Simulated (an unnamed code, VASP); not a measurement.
# Hg in VASP and in the unnamed code

```xyz
1
Lattice="0.0000 2.2596 2.2596 2.2596 0.0000 2.2596 2.2596 2.2596 0.0000" Properties=species:S:1:pos:R:3 pbc="T T T"
Hg    0.0000    0.0000    0.0000
```

Alike in both runs: task relaxation of cell and atoms; functional RPBE; k mesh 12 × 12 × 12; occupations fermi-dirac, width 0.1 eV; no spin polarisation.

|  | VASP | unnamed code |
| --- | --- | --- |
| version | VASP 6.6.1 | unnamed code |
| potentials or method | VASP PAW PBE potentials, release 64 (Hg_sv_GW), cutoff 550 eV | plane waves (420 eV) with PAW, scalar-relativistic |
| valence electrons in the cell | 20 | 20 |

The unnamed code gave:

| Item | Value |
| --- | --- |
| relaxed volume (Å³/atom) | 97.31 |
| relaxed length of the cell vector where the two differ most in proportion (Å) | 5.163 |

Task: Estimate VASP's values.

Result: Relaxed volume (Å³/atom): 31.81; relaxed length of the cell vector where the two differ most in proportion (Å): 3.557.

VASP's potentials were made for PBE, not for RPBE. One of these differences is far larger than is usual between the two programs; its cause wasn't traced.

Neither program's run includes spin-orbit coupling. Noted on VASP's run: the volume moved by over 15 %.
